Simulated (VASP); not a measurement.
Crystal: CaB3.

```
Ca B
1.0
     5.00666    0.00000    0.00000
     0.00000    6.25462    0.00000
     0.00000    0.00000    3.43622
Ca B
2 6
Cartesian
  2.5033 3.1273 2.0117
  0.0000 0.0000 0.2935
  1.2517 2.2536 0.0000
  3.7550 4.0011 0.0000
  1.2517 5.3809 1.7181
  3.7550 0.8738 1.7181
  2.5033 0.0000 2.8635
  0.0000 3.1273 1.1454
```

The cell was generated, and may not be a known phase.

| Quantity | Value |
| --- | --- |
| Program | VASP 6.6.1 |
| Task | relaxation of cell and atoms |
| Functional | PBE |
| Potentials or basis | VASP PAW PBE potentials, release 64 (Ca_sv, B) |
| Cutoff | 600 eV |
| k mesh | 4 × 4 × 6 |
| Occupations | gaussian, width 0.1 eV |
| Spin | no spin polarisation |

At the start: pressure 8.8 GPa; volume 13.45 Å³/atom.

Problem. How do energy, volume and symmetry change on relaxing?

Solution. Over 42 steps the energy falls by 1888.5 meV/atom and the volume is 13.36 Å³/atom (-0.6 %); space group Pnn2 (No. 34, to 0.1 Å) before, Immm (No. 71, to 0.1 Å).

Step by step:
```tsv
step	energy change (eV)	largest force (eV/Å)	pressure (GPa)	volume (Å³)
1	0.0000	5.0756	8.82	107.60
3	-4.4495	1.8133	1.31	122.60
5	-5.3330	2.1490	5.09	128.79
7	-6.4138	1.4914	-6.02	151.96
9	-8.1335	1.7875	-8.47	157.38
11	-8.3659	1.1422	-8.68	159.49
13	-8.7171	1.2901	-4.60	151.81
15	-9.9110	4.4942	0.33	124.77
17	-9.9412	6.6102	4.19	117.20
19	-9.9707	8.8773	10.97	106.91
21	-10.3109	8.7267	15.15	99.54
23	-10.2646	8.7740	17.39	97.10
25	-11.3073	6.5974	12.17	97.69
27	-13.3676	3.8559	-1.07	100.31
29	-13.8784	3.3237	-1.21	100.70
31	-14.6952	2.0577	4.32	100.33
33	-14.8791	1.0693	2.63	101.34
35	-15.0134	0.5181	1.26	103.21
37	-15.0621	0.3566	-0.56	105.46
39	-15.0971	0.2699	0.29	106.41
41	-15.1076	0.0900	-0.26	107.07
42	-15.1084	0.0221	-0.22	106.92
```

Final structure:
```
Ca B
1.0
     6.01442    0.00000    0.00000
     0.00000    5.84446    0.00000
     0.00000    0.00000    3.04169
Ca B
2 6
Cartesian
  3.0072 2.9222 1.4606
  0.0000 0.0000 2.9814
  0.8090 2.9327 2.9796
  5.2055 2.9118 2.9796
  2.1982 0.0105 1.4587
  3.8162 5.8340 1.4587
  3.0072 0.0000 2.9791
  0.0000 2.9222 1.4582
```

Caveat: a cell axis changed by over 15 % at a fixed basis, so the end point is rough.

Run time: the PBE cell relaxation behind this (8 atoms in its input) took 27 min on one MPI rank of Intel Xeon 6975P-C (Granite Rapids). The command was `mpirun -np 1 vasp_std > vasp.out`. The host was shared with other jobs.
